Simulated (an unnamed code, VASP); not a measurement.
Al3SbP2: VASP beside the unnamed code

```
P Al Sb
1.0
    -1.97642    1.97642    8.38170
     1.97642   -1.97642    8.38170
     1.97642    1.97642   -8.38170
P Al Sb
2 3 1
Direct
  0.17333 0.17333 0.00000
  0.82667 0.82667 0.00000
  0.75000 0.25000 0.50000
  0.40375 0.90375 0.50000
  0.09625 0.59625 0.50000
  0.50000 0.50000 0.00000
```

Alike in both runs: task single point; functional r2SCAN; k mesh 8 × 8 × 8; no spin polarisation.

|  | VASP | unnamed code |
| --- | --- | --- |
| version | VASP 6.6.1 | unnamed code |
| potentials or method | VASP PAW PBE potentials, release 64 (P, Al, Sb) | plane waves, PAW |
| plane-wave cutoff (eV) | 520 | 500 |
| occupations | gaussian, width 0.01 eV | fixed |
| valence electrons in the cell | 24 | 34 |

|  | VASP | unnamed code | unnamed code less VASP |
| --- | --- | --- | --- |
| gap on the k mesh at the Fermi level (eV) | 1.19 | 1.21 | +0.013 |
| pressure (GPa) | 5.3 | 5.4 | +0.06 |
| rms of the force components (eV/Å) | 0.053 | 0.031 | -0.0218 |

VASP's potentials were made for PBE, not for r2SCAN. VASP's potentials hold 24 valence electrons a cell and the unnamed code's 34, so a difference there can come from the potentials and not from the codes.

Neither program's run includes spin-orbit coupling.

Time and hardware:

|  | VASP | unnamed code |
| --- | --- | --- |
| wall time | not given | 26 s |
| run on | 1 core | 2 threads |
| processor | Intel Xeon 6975P-C (Granite Rapids) | Intel Xeon Platinum 8259CL (Skylake/Cascade Lake) |
| launch command | `mpirun -np 1 vasp_std > vasp.out` | `dft run input.yaml --threads 2 --pin off --max-ram 3686MiB --backend cpu --events-out ev --progress --plain --runs-dir out` |

Each time is that of a single run on a shared host, so it is rough. A time includes anything else that the run computed. The unnamed code was a development build. These times show the scale of the cost.
